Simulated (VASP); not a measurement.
# SrPrI (P-6m2) in VASP: further runs, part 2 of 2

VASP 6.6.1.

### 3 Single point, PBE

This run uses another cell than the first one, of 40.93 Å³/atom.

INCAR reads:

```
SYSTEM = SrPrI
ALGO = Normal
EDIFF = 1E-6
ENCUT = 500
GGA = PE
GGA_COMPAT = .FALSE.
ISIF = 2
ISMEAR = 0
LASPH = .TRUE.
LCHARG = .TRUE.
LELF = .TRUE.
LMAXMIX = 6
LREAL = .FALSE.
LVHAR = .TRUE.
LWAVE = .FALSE.
NBANDS = 21
NELM = 200
PREC = Accurate
SIGMA = 0.1
```

KPOINTS reads:

```
k-points
0
G
  6 6 4
  0 0 0
```

POSCAR reads:

```
SrPrI
1.0
    5.8307008981     -0.0000000033      0.0000000000
   -2.9153504462      5.0495351012      0.0000000000
    0.0000000000      0.0000000000      4.1702634972
Sr Pr I
1 1 1
Direct
    0.0000000000      0.0000000000      0.0000000000
    0.6666666667      0.3333333333      0.5000000000
    0.3333333333      0.6666666667      0.0000000000
```

Potentials or basis: VASP PAW PBE potentials, release 64 (Sr_sv, Pr_3, I), 4f in core.

On the command line:

```bash
> cat potpaw_PBE.64/Sr_sv/POTCAR potpaw_PBE.64/Pr_3/POTCAR potpaw_PBE.64/I/POTCAR > POTCAR
> mpirun -np 1 vasp_std > vasp.out
```

It took 70 s on 1 thread of Intel Xeon Platinum 8488C (Sapphire Rapids), shared host; peak memory 0.28 GiB.

The run converged. Its results:

| Item | Value |
| --- | --- |
| Free energy | -8.4751 eV |
| Pressure | 0.2 GPa |
| Band gap on the k mesh | zero (bands 14 and 15 overlap by 0.31 eV) |

Stress tensor (GPa, compression positive):
```
0.10 0.00 0.00
0.00 0.10 0.00
0.00 0.00 0.29
```

Levels at points of the mesh, in eV from the Fermi level:
```csv
k point,band 12,band 13,band 14,band 15,band 16,band 17
"(0.00, 0.00, 0.00)",-2.89,-2.28,-0.89,0.64,0.64,1.54
"(0.50, 0.00, 0.00)",-3.00,-1.33,-0.33,0.72,0.78,1.12
"(0.00, 0.00, 0.50)",-4.30,-0.38,-0.38,0.17,0.17,0.55
"(0.50, 0.00, 0.50)",-4.21,-0.46,-0.01,0.35,0.64,0.65
```

Caveat: the k points lie up to 0.38 Å⁻¹ apart; spin-orbit coupling is left out, which moves the levels of the heavy elements; the 4f electrons are frozen in the core, so they carry no moment and show no levels; the run has no spin polarisation. Spin polarisation is off, so any magnetic state and its effect on volume and gap are missing.

### 4 Relaxation of cell and atoms, PBE

INCAR reads:

```
SYSTEM = SrPrI
PREC = Accurate ; ENCUT = 500
EDIFF = 1E-7 ; ISMEAR = 0
SIGMA = 0.1 ; LREAL = .False.
LASPH = .True. ; NELM = 200
ALGO = Normal ; ISIF = 3
LWAVE = .False. ; LCHARG = .False.
GGA = PE ; IBRION = 2
NSW = 90 ; EDIFFG = -0.04
GGA_COMPAT = .False. ; NELMIN = 4
LMAXMIX = 6
```

KPOINTS reads:

```
regular mesh
0
Gamma
  6 6 4
  0 0 0
```

POSCAR reads:

```
SrPrI
1.0
    5.1519596100      0.0000000000      0.0000000000
   -2.5759798000      4.4617279000      0.0000000000
    0.0000000000      0.0000000000      4.8833031800
Sr Pr I
1 1 1
Direct
    0.0000000000      0.0000000000      0.0000000000
    0.6666666700      0.3333333300      0.5000000000
    0.3333333300      0.6666666700      0.0000000000
```

On the command line:

```bash
> cat potpaw_PBE.64/Sr_sv/POTCAR potpaw_PBE.64/Pr_3/POTCAR potpaw_PBE.64/I/POTCAR > POTCAR
> mpirun -np 1 vasp_std > vasp.out
```

It took 6.5 min on 1 thread of Intel Xeon Platinum 8488C (Sapphire Rapids), shared host; peak memory 0.27 GiB.

Results (log left out):

```yaml
Free_energy: -8.4742 eV
Relaxed_volume: 41.22 Å³/atom
Relaxed_cell: a = 5.837 Å, b = 5.837 Å, c = 4.191 Å, α = 90.00°, β = 90.00°, γ = 120.00°
Space_group_after_relaxing_to_0.1_Å: P-6m2 (No. 187)
Energy_gained_by_relaxing: 225.4 meV/atom
Ionic_steps: 10
Pressure_after_relaxing: 0.0 GPa
Band_gap_on_the_k_mesh: zero (bands 14 and 15 overlap by 0.31 eV)
```

Stress tensor (GPa, compression positive):
```
-0.01  0.00  0.00
 0.00 -0.01  0.00
 0.00  0.00  0.09
```

The path:
```tsv
step	energy change (eV)	largest force (eV/Å)	pressure (GPa)	volume (Å³)
1	0.0000	0.0000	4.82	112.25
2	-0.4832	0.0000	-0.33	131.16
3	-0.4955	0.0000	-1.19	136.91
4	-0.4965	0.0000	-1.02	135.63
5	-0.5789	0.0000	-0.81	131.84
6	-0.6599	0.0000	0.62	119.74
7	-0.6742	0.0000	0.02	123.91
8	-0.6756	0.0000	0.15	122.97
9	-0.6756	0.0000	0.19	122.71
10	-0.6762	0.0000	0.02	123.67
```

Final structure:
```
Sr Pr I
1.0
     5.83742    0.00000    0.00000
    -2.91871    5.05536    0.00000
     0.00000    0.00000    4.19089
Sr Pr I
1 1 1
Direct
  0.00000 0.00000 0.00000
  0.66667 0.33333 0.50000
  0.33333 0.66667 0.00000
```

Levels at points of the mesh, in eV from the Fermi level:
| k point | band 11 | band 12 | band 13 | band 14 | band 15 | band 16 | band 17 | band 18 |
| --- | --- | --- | --- | --- | --- | --- | --- | --- |
| (0.00, 0.00, 0.00) | -4.54 | -2.90 | -2.28 | -0.87 | 0.64 | 0.64 | 1.51 | 1.51 |
| (0.50, 0.00, 0.00) | -4.36 | -3.01 | -1.32 | -0.33 | 0.71 | 0.78 | 1.11 | 1.23 |
| (0.00, 0.00, 0.50) | -4.29 | -4.29 | -0.37 | -0.37 | 0.18 | 0.18 | 0.52 | 0.68 |
| (0.50, 0.00, 0.50) | -4.49 | -4.20 | -0.46 | -0.01 | 0.35 | 0.64 | 0.65 | 1.41 |

Caveat: spin-orbit coupling is left out, which moves the levels of the heavy elements; the 4f electrons are frozen in the core, so they carry no moment and show no levels; the run has no spin polarisation.

### 5 Single point, PBE

This run uses another cell than the first one, of 40.46 Å³/atom.

INCAR reads:

```
SYSTEM = SrPrI
ALGO = Normal ; EDIFF = 1E-6
ENCUT = 500 ; GGA = PE
GGA_COMPAT = .FALSE. ; ISIF = 2
ISMEAR = 0 ; LASPH = .TRUE.
LCHARG = .TRUE. ; LELF = .TRUE.
LMAXMIX = 6 ; LREAL = .FALSE.
LVHAR = .TRUE. ; LWAVE = .FALSE.
NBANDS = 21 ; NELM = 200
PREC = Accurate ; SIGMA = 0.1
```

KPOINTS reads:

```
k-points
0
G
  12 12 12
  0 0 0
```

POSCAR reads:

```
SrPrI
1.0
    5.8264496379      0.0000000000      0.0000000000
   -2.9132248189      5.0458534003      0.0000000000
    0.0000000000      0.0000000000      4.1282225702
Sr Pr I
1 1 1
Direct
    0.0000000000      0.0000000000      0.0000000000
    0.6666666667      0.3333333333      0.5000000000
    0.3333333333      0.6666666667      0.0000000000
```

On the command line:

```bash
> cat potpaw_PBE.64/Sr_sv/POTCAR potpaw_PBE.64/Pr_3/POTCAR potpaw_PBE.64/I/POTCAR > POTCAR
> mpirun -np 1 vasp_std > vasp.out
```

It took 5.7 min on 1 thread of Intel Xeon Platinum 8488C (Sapphire Rapids), shared host; peak memory 0.5 GiB.

It converged, with:

| Item | Value |
| --- | --- |
| Free energy | -8.5084 eV |
| Pressure | 0.0 GPa |
| Band gap on the k mesh | zero (bands 14 and 15 overlap by 0.38 eV) |

Levels at points of the mesh, in eV from the Fermi level:
```
           k point  band 10  band 11  band 12  band 13  band 14  band 15  band 16  band 17  band 18  band 19
(0.00, 0.00, 0.00)    -4.63    -4.63    -2.87    -2.32    -0.94     0.63     0.63     1.58     1.58     2.93
(0.50, 0.00, 0.00)    -5.16    -4.44    -2.99    -1.39    -0.37     0.70     0.76     1.12     1.29     1.97
(0.00, 0.00, 0.50)    -5.04    -4.36    -4.36    -0.41    -0.41     0.13     0.13     0.54     0.72     3.44
(0.50, 0.00, 0.50)    -4.90    -4.54    -4.26    -0.47    -0.05     0.30     0.61     0.65     1.40     1.64
```

Caveat: spin-orbit coupling is left out, which moves the levels of the heavy elements; the 4f electrons are frozen in the core, so they carry no moment and show no levels; the run has no spin polarisation.

### 6 Relaxation of cell and atoms, PBE

This run uses another cell than the first one, of 40.93 Å³/atom.

INCAR reads:

```
SYSTEM = SrPrI
  ALGO = Normal
  EDIFF = 1E-7
  EDIFFG = -0.01
  ENCUT = 500
  GGA = PE
  GGA_COMPAT = .FALSE.
  IBRION = 2
  ISIF = 3
  ISMEAR = 0
  LASPH = .TRUE.
  LCHARG = .FALSE.
  LMAXMIX = 6
  LREAL = .FALSE.
  LWAVE = .FALSE.
  NELM = 200
  NELMIN = 4
  NSW = 100
  PREC = Accurate
  SIGMA = 0.1
```

KPOINTS is that of step 5.

POSCAR reads:

```
SrPrI
1.0
    5.8307008981      0.0000000000      0.0000000000
   -2.9153504490      5.0495350996      0.0000000000
    0.0000000000      0.0000000000      4.1702634972
Sr Pr I
1 1 1
Direct
    0.0000000000      0.0000000000      0.0000000000
    0.6666666667      0.3333333333      0.5000000000
    0.3333333333      0.6666666667      0.0000000000
```

Potentials or basis: VASP PAW PBE potentials, release 64 (Sr_sv, Pr_3, I), 4f in core.

On the command line:

```bash
> cat potpaw_PBE.64/Sr_sv/POTCAR potpaw_PBE.64/Pr_3/POTCAR potpaw_PBE.64/I/POTCAR > POTCAR
> mpirun -np 1 vasp_std > vasp.out
```

It took 20 min on 1 thread of Intel Xeon Platinum 8488C (Sapphire Rapids), shared host; peak memory 0.53 GiB.

The run converged. Its results:

```
Free energy                           : -8.5084 eV
Relaxed volume                        : 40.50 Å³/atom
Relaxed cell                          : a = 5.825 Å, b = 5.825 Å, c = 4.134 Å, α = 90.00°, β = 90.00°, γ = 120.00°
Space group after relaxing (to 0.1 Å) : P-6m2 (No. 187)
Energy gained by relaxing             : 0.4 meV/atom
Ionic steps                           : 5
Pressure after relaxing               : 0.0 GPa
Band gap on the k mesh                : zero (bands 14 and 15 overlap by 0.38 eV)
```

Step by step:
```tsv
step	energy change (eV)	largest force (eV/Å)	pressure (GPa)	volume (Å³)
1	0.0000	0.0000	-0.17	122.78
2	-0.0009	0.0000	-0.06	122.03
3	-0.0011	0.0000	0.02	121.50
4	-0.0011	0.0000	0.04	121.38
5	-0.0012	0.0000	0.02	121.49
```

Final structure:
```
Sr Pr I
1.0
     5.82548    0.00000    0.00000
    -2.91274    5.04501    0.00000
     0.00000    0.00000    4.13377
Sr Pr I
1 1 1
Direct
  0.00000 0.00000 0.00000
  0.66667 0.33333 0.50000
  0.33333 0.66667 0.00000
```

Levels at points of the mesh, in eV from the Fermi level:
| k point | band 12 | band 13 | band 14 | band 15 | band 16 | band 17 |
| --- | --- | --- | --- | --- | --- | --- |
| (0.00, 0.00, 0.00) | -2.88 | -2.31 | -0.94 | 0.63 | 0.63 | 1.57 |
| (0.50, 0.00, 0.00) | -3.00 | -1.38 | -0.37 | 0.70 | 0.76 | 1.12 |
| (0.00, 0.00, 0.50) | -4.36 | -0.41 | -0.41 | 0.13 | 0.13 | 0.53 |
| (0.50, 0.00, 0.50) | -4.26 | -0.47 | -0.05 | 0.30 | 0.61 | 0.65 |

Caveat: spin-orbit coupling is left out, which moves the levels of the heavy elements; the 4f electrons are frozen in the core, so they carry no moment and show no levels; the run has no spin polarisation.

### 7 Overview

```tsv
task	cell	k mesh	gap on the mesh (eV)	pressure (GPa)	relaxed volume (Å³/atom)
single point	a = 5.152, b = 5.152, c = 4.883 Å, angles 90.0, 90.0, 120.0°, 3 atoms	6 × 6 × 4	none	4.8	-
single point	a = 5.831, b = 5.831, c = 4.170 Å, angles 90.0, 90.0, 120.0°, 3 atoms	6 × 6 × 4	none	0.2	-
relaxation of cell and atoms	relaxed from a = 5.152, b = 5.152, c = 4.883 Å, angles 90.0, 90.0, 120.0°, 3 atoms	6 × 6 × 4	none	0.0	41.22
single point	a = 5.826, b = 5.826, c = 4.128 Å, angles 90.0, 90.0, 120.0°, 3 atoms	12 × 12 × 12	none	0.0	-
relaxation of cell and atoms	relaxed from a = 5.831, b = 5.831, c = 4.170 Å, angles 90.0, 90.0, 120.0°, 3 atoms	12 × 12 × 12	none	0.0	40.50
```

Alike in all rows: level PBE; potentials or basis VASP PAW PBE potentials, release 64 (Sr_sv, Pr_3, I), 4f in core; no spin polarisation; cutoff (eV) 500; smearing gaussian 0.1 eV.

Caveats: some runs use coarse meshes; spin-orbit coupling is left out, which moves the levels of the heavy elements; the 4f electrons are frozen in the core, so they carry no moment and show no levels; the run has no spin polarisation; the stress differs along the axes, from -1 to 8 GPa (at least some runs).

Total energies depend on the potentials used, so only differences within one code and one set of settings carry meaning.
